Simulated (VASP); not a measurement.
# ZrC3: single point with PBE

The system is ZrC3.

```
CELL_PARAMETERS angstrom
2.23156 1.28839 2.61738
-2.23156 1.28839 2.61738
0.00000 -2.57678 2.61738
ATOMIC_POSITIONS crystal
Zr 0.00000 0.00000 0.00000
C 0.50000 0.31040 0.68960
C 0.31040 0.68960 0.50000
C 0.68960 0.50000 0.31040
```

The cell was generated, and may not be a known phase.

```yaml
Program: VASP 6.6.1
Task: single point
Functional: PBE
Potentials_or_basis: VASP PAW PBE potentials, release 64 (Zr_sv, C_h)
Cutoff: 1300 eV
k_mesh: 12 × 12 × 12
Occupations: gaussian, width 0.1 eV
Spin: no spin polarisation
```

```json
{"Pressure": "0.1 GPa", "Largest force": "0.003 eV/Å", "Band gap on the k mesh": "zero (bands 12 and 13 overlap by 3.12 eV)"}
```

Forces in eV/Å, atoms in the order of the input:
```
Zr   0.000  0.000  0.000
C   -0.002  0.003  0.000
C    0.003  0.000  0.000
C   -0.002 -0.003  0.000
```

Levels at points of the mesh, in eV from the Fermi level:
```csv
k point,band 9,band 10,band 11,band 12,band 13,band 14,band 15,band 16
"(0.00, 0.00, 0.00)",-4.95,-4.95,-3.97,-1.84,-1.84,2.02,4.67,4.67
"(0.50, 0.00, 0.00)",-4.97,-2.79,-2.48,-0.38,1.21,1.51,2.27,2.60
"(0.50, 0.50, 0.00)",-5.54,-4.64,-3.47,-1.72,2.10,2.81,2.99,4.35
"(0.50, 0.50, 0.50)",-4.69,-2.92,-2.92,1.28,1.87,1.87,3.80,3.80
```

Run time: 9 min on 1 thread of Intel(R) Xeon(R) Platinum 8488C (Sapphire Rapids), on a shared host, peak memory 0.76 GiB.
